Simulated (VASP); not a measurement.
# NaAl3O (Pm-3m) in VASP: single point with PBE

Aim: the single point of NaAl3O with PBE.

All numbers are computed with VASP 6.6.1; they aren't measurements. Logs are shortened: lines on timing, memory, paths and dates and some standing lists are left out, and cuts for length are marked.

## (1) The cell of the first run

It takes space group Pm-3m (No. 221, cubic). Conventional cell: a = 4.405 Å, b = 4.405 Å, c = 4.405 Å, α = 90.00°, β = 90.00°, γ = 90.00°. Within 2.9 Å of Na (site symmetry m-3m) lie 6 Al at 2.20 Å. Al (site symmetry 4/mmm) has 2 Na at 2.20 Å within 2.9 Å. Within 4.1 Å of O (site symmetry m-3m) lie 12 Al at 3.11 Å and 8 Na at 3.81 Å.

The cell was generated, and may not be a known phase.

## (2) Single point, PBE, collinear spin, ferromagnetic start

INCAR

```
ALGO = Normal ; EDIFF = 1E-6
ENCUT = 600 ; GGA = PE
GGA_COMPAT = False ; ISIF = 2
ISMEAR = 0 ; ISPIN = 2
LASPH = True ; LCHARG = False
LORBIT = 11 ; LREAL = False
LWAVE = False ; MAGMOM = 0 0 0 0 1
NBANDS = 23 ; NELM = 200
PREC = Accurate ; SIGMA = 0.1
```

KPOINTS

```
k-points
0
Gamma
  4 4 4
```

POSCAR

```
NaAl3O
1.0
    4.4049178900      0.0000000000      0.0000000000
    0.0000000000      4.4049178900      0.0000000000
    0.0000000000      0.0000000000      4.4049178900
Na Al O
1 3 1
Direct
    0.0000000000      0.0000000000      0.0000000000
    0.5000000000      0.0000000000      0.0000000000
    0.0000000000      0.5000000000      0.0000000000
    0.0000000000      0.0000000000      0.5000000000
    0.5000000000      0.5000000000      0.5000000000
```

Potentials or basis: VASP PAW PBE potentials, release 64 (Na_pv, Al, O).

Run with:

```
$ cat potpaw_PBE.64/Na_pv/POTCAR potpaw_PBE.64/Al/POTCAR potpaw_PBE.64/O/POTCAR > POTCAR
$ mpirun -np 1 vasp_std > vasp.out
```

OUTCAR:

```text
EDIFF = 1E-6
   ENCUT = 600
   GGA = PE
   ISIF = 2
   ISMEAR = 0
   ISPIN = 2
   LASPH = True
   LORBIT = 11
   LREAL = False
   NELM = 200
   PREC = Accurate

 ion  position               nearest neighbor table
   1  0.000  0.000  0.000-   2 2.20   3 2.20   4 2.20   4 2.20   3 2.20   2 2.20
   2  0.500  0.000  0.000-   1 2.20   1 2.20   4 3.11   4 3.11   3 3.11   3 3.11   3 3.11   4 3.11
                             4 3.11   3 3.11
   3  0.000  0.500  0.000-   1 2.20   1 2.20   4 3.11   4 3.11   2 3.11   2 3.11   4 3.11   4 3.11
                             2 3.11   2 3.11
   4  0.000  0.000  0.500-   1 2.20   1 2.20   3 3.11   2 3.11   2 3.11   3 3.11   3 3.11   3 3.11
                             2 3.11   2 3.11
   5  0.500  0.500  0.500-

  LATTYP: Found a simple cubic cell.
 ALAT       =     4.4049178900

  Lattice vectors:

 A1 = (   4.4049178900,   0.0000000000,   0.0000000000)
 A2 = (   0.0000000000,   4.4049178900,   0.0000000000)
 A3 = (   0.0000000000,   0.0000000000,   4.4049178900)

Analysis of symmetry for initial positions (statically):
=====================================================================
 Subroutine PRICEL returns:
 Original cell was already a primitive cell.

 Routine SETGRP: Setting up the symmetry group for a
 simple cubic supercell.

 Subroutine GETGRP returns: Found 48 space group operations
 (whereof 48 operations were pure point group operations)
 out of a pool of 48 trial point group operations.

The static configuration has the point symmetry O_h .

Analysis of symmetry for dynamics (positions and initial velocities):
=====================================================================
 Subroutine PRICEL returns:
 Original cell was already a primitive cell.

 Routine SETGRP: Setting up the symmetry group for a
 simple cubic supercell.

 Subroutine GETGRP returns: Found 48 space group operations
 (whereof 48 operations were pure point group operations)
 out of a pool of 48 trial point group operations.

The dynamic configuration has the point symmetry O_h .

Analysis of structural, dynamic, and magnetic symmetry:
=====================================================================
 Subroutine PRICEL returns:
 Original cell was already a primitive cell.

 Routine SETGRP: Setting up the symmetry group for a
 simple cubic supercell.

 Subroutine GETGRP returns: Found 48 space group operations
 (whereof 48 operations were pure point group operations)
 out of a pool of 48 trial point group operations.

The overall configuration has the point symmetry O_h .

 Subroutine INISYM returns: Found 48 space group operations
 (whereof 48 operations are pure point group operations),
 and found     1 'primitive' translations

----------------------------------------------------------------------------------------

                                     Primitive cell

  volume of cell :      85.4700

  direct lattice vectors                    reciprocal lattice vectors
     4.404917890  0.000000000  0.000000000     0.227018988  0.000000000  0.000000000
     0.000000000  4.404917890  0.000000000     0.000000000  0.227018988  0.000000000
     0.000000000  0.000000000  4.404917890     0.000000000  0.000000000  0.227018988

  length of vectors
     4.404917890  4.404917890  4.404917890     0.227018988  0.227018988  0.227018988

  position of ions in fractional coordinates (direct lattice)
     0.000000000  0.000000000  0.000000000
     0.500000000  0.000000000  0.000000000
     0.000000000  0.500000000  0.000000000
     0.000000000  0.000000000  0.500000000
     0.500000000  0.500000000  0.500000000

  ion indices of the primitive-cell ions
   primitive index   ion index
                 1           1
                 2           2
                 3           3
                 4           4
                 5           5

----------------------------------------------------------------------------------------

 KPOINTS: k-points

Automatic generation of k-mesh.
[... 24 lines left out ...]
  0.250000  0.000000  0.000000      6.000000
  0.500000  0.000000  0.000000      3.000000
  0.250000  0.250000  0.000000     12.000000
  0.500000  0.250000  0.000000     12.000000
  0.500000  0.500000  0.000000      3.000000
  0.250000  0.250000  0.250000      8.000000
  0.500000  0.250000  0.250000     12.000000
  0.500000  0.500000  0.250000      6.000000
  0.500000  0.500000  0.500000      1.000000
   k-points           NKPTS =     10   k-points in BZ     NKDIM =     10   number of bands    NBANDS=     23
   number of dos      NEDOS =    301   number of ions     NIONS =      5
   total plane-waves  NPLWV =  46656
   dimension x,y,z NGX =    36 NGY =   36 NGZ =   36
   dimension x,y,z NGXF=    72 NGYF=   72 NGZF=   72
   ions per type =               1   3   1
   NGX,Y,Z   is equivalent  to a cutoff of  13.59, 13.59, 13.59 a.u.
   NGXF,Y,Z  is equivalent  to a cutoff of  27.17, 27.17, 27.17 a.u.
 SYSTEM =  unknown system
   PREC   = accura    normal or accurate (medium, high low for compatibility)
   ISTART =      0    job   : 0-new  1-cont  2-samecut
   ICHARG =      2    charge: 1-file 2-atom 10-const
   ISPIN  =      2    spin polarized calculation?
   LNONCOLLINEAR =      F non collinear calculations
   LSORBIT =      F    spin-orbit coupling
   LASPH  =      T    aspherical Exc in radial PAW
   ENCUT  =  600.0 eV  44.10 Ry    6.64 a.u.   8.80  8.80  8.80*2*pi/ulx,y,z
   NELM   =    200;   NELMIN=  2; NELMDL= -5     # of ELM steps
   EDIFF  = 0.1E-05   stopping-criterion for ELM
   LREAL  =      F    real-space projection
   EDIFFG = 0.1E-04   stopping-criterion for IOM
   NSW    =      0    number of steps for IOM
   IBRION =     -1    ionic relax: 0-MD 1-quasi-New 2-CG
   NFREE  =      0    steps in history (QN), initial steepest desc. (CG)
   ISIF   =      2    stress and relaxation
   ISYM   =      2    0-nonsym 1-usesym 2-fastsym
   POTIM  = 0.5000    time-step for ionic-motion
   TEBEG  =    0.0;   TEEND  =   0.0 temperature during run
   PSTRESS=    0.0 pullay stress
   NELECT =      22.0000    total number of electrons
   NUPDOWN=      -1.0000    fix difference up-down
   EMIN   =  10.00;   EMAX   =-10.00  energy-range for DOS
   EFERMI =   0.00;   METHOD = LEGACY
   ISMEAR =     0;   SIGMA  =   0.10  broadening in eV -4-tet -1-fermi 0-gaus
   EFERMI_NEDOS =   21; number of points for ismear=-14 and -15
   IALGO  =     38    algorithm
   IMIX   =      4    mixing-type and parameters
     AMIX     =   0.40;   BMIX     =  1.00
     AMIX_MAG =   1.60;   BMIX_MAG =  1.00
  volume/ion in A,a.u.               =      17.09       115.36
  Fermi-wavevector in a.u.,A,eV,Ry     =   1.041385  1.967932 14.755278  1.084482
  Thomas-Fermi vector in A             =   2.176003
   LORBIT       =     11    0 simple, 1 ext, 2 COOP (PROOUT), +10 PAW based schemes
   GGA     = PE    functional components
   LHFCALC =     F    Hartree Fock is set to
   AEXX    =    0.0000 exact exchange contribution
   IVDW    =     0    specifies the selected vdW correction
   LEPSILON=     F    determine dielectric tensor
   LRPA    =     F    only Hartree local field effects (RPA)
 spin polarized calculation
 Gauss-broadening in eV      SIGMA  =   0.10
  energy-cutoff  :      600.00
  volume of cell :       85.47
 maximum number of plane-waves:      2897
 NGX is ok and might be reduce to    36

 number of electron      22.0000007 magnetization       0.7360734

 Free energy of the ion-electron system (eV)
  ---------------------------------------------------
  ext. energy  EPLUGINS =         0.00000000
  ---------------------------------------------------
  free energy    TOTEN  =        -8.16476903 eV

  energy without entropy =       -8.15111249  energy(sigma->0) =       -8.15794076

 E-fermi :   4.7247     XC(G=0):  -9.4676

 val. band max:        4.6440827160   @ k =   0.2500   0.2500   0.0000
 cond. band min:       4.7645321480   @ k =   0.5000   0.2500   0.2500
 fundamental gap:      0.1204494320
 Fermi energy:         4.7246740327

 spin component 1

 k-point     1 :       0.0000    0.0000    0.0000
  band No.  band energies     occupation
      1     -21.0138      1.00000
      2     -21.0138      1.00000
      3     -21.0138      1.00000
      4     -11.5480      1.00000
      5      -3.4072      1.00000
      6       1.9422      1.00000
[... 249 lines left out ...]
     22      14.9067      0.00000
     23      14.9067      0.00000
 Fermi energy:         4.7246740327

 spin component 2

 k-point     1 :       0.0000    0.0000    0.0000
  band No.  band energies     occupation
      1     -20.9589      1.00000
      2     -20.9589      1.00000
      3     -20.9589      1.00000
      4     -11.2914      1.00000
      5      -3.1819      1.00000
      6       2.1595      1.00000
[... 249 lines left out ...]
     22      15.1349      0.00000
     23      15.1349      0.00000

------------------------ aborting loop because EDIFF is reached ----------------------------------------

  FORCE on cell =-STRESS in cart. coord.  units (eV):
  Direction    XX          YY          ZZ          XY          YZ          ZX
  --------------------------------------------------------------------------------------
  -------------------------------------------------------------------------------------
  Total       11.3890650     11.3890650     11.3890650      0.0000000      0.0000000      0.0000000
  in kB      213.4937674    213.4937674    213.4937674      0.0000000      0.0000000      0.0000000
  external PRESSURE =     213.4937674 kB  Pullay stress =       0.0000000 kB

 VOLUME and BASIS-vectors are now :
 -----------------------------------------------------------------------------
  energy-cutoff  :      600.00
  volume of cell :       85.47
      direct lattice vectors                 reciprocal lattice vectors
     4.404917890  0.000000000  0.000000000     0.227018988  0.000000000  0.000000000
     0.000000000  4.404917890  0.000000000     0.000000000  0.227018988  0.000000000
     0.000000000  0.000000000  4.404917890     0.000000000  0.000000000  0.227018988

 POSITION                                       TOTAL-FORCE (eV/Angst)
 -----------------------------------------------------------------------------------
      0.00000      0.00000      0.00000         0.000000      0.000000      0.000000
      2.20246      0.00000      0.00000         0.000000      0.000000      0.000000
      0.00000      2.20246      0.00000         0.000000      0.000000      0.000000
      0.00000      0.00000      2.20246         0.000000      0.000000      0.000000
      2.20246      2.20246      2.20246         0.000000      0.000000      0.000000
 -----------------------------------------------------------------------------------
    total drift:                                0.000000      0.000000      0.000000

  FREE ENERGIE OF THE ION-ELECTRON SYSTEM (eV)
  ---------------------------------------------------
  free  energy   TOTEN  =        -8.1647690283 eV

  energy  without entropy=       -8.1511124869  energy(sigma->0) =       -8.15794076

 total charge

# of ion       s       p       d       tot
------------------------------------------
    1        0.315   6.274   0.000   6.589
    2        0.558   0.248   0.000   0.806
    3        0.558   0.248   0.000   0.806
    4        0.558   0.248   0.000   0.806
    5        1.602   3.110   0.000   4.711
--------------------------------------------------
tot          3.592  10.126   0.000  13.719

 magnetization (x)

# of ion       s       p       d       tot
------------------------------------------
    1       -0.000   0.052   0.000   0.052
    2       -0.002   0.039   0.000   0.037
    3       -0.002   0.039   0.000   0.037
    4       -0.002   0.039   0.000   0.037
    5        0.005   0.133   0.000   0.138
--------------------------------------------------
tot         -0.001   0.301   0.000   0.300
```

Run time: 41 s. Hardware: 1 thread of Intel Xeon 8481C, shared host; peak memory 0.25 GiB.

What came out:

* Free energy: -8.1648 eV
* Pressure: 21.3 GPa
* Net moment: 0.74 μB per cell
* Site moments: Na +0.05; Al +0.04; O +0.14 μB
* Valence electrons inside the program's atomic spheres: Na 6.59; Al 0.81; O 4.71

Caveat: the cell stands under pressure; a moment this small can come from the mesh or the smearing.
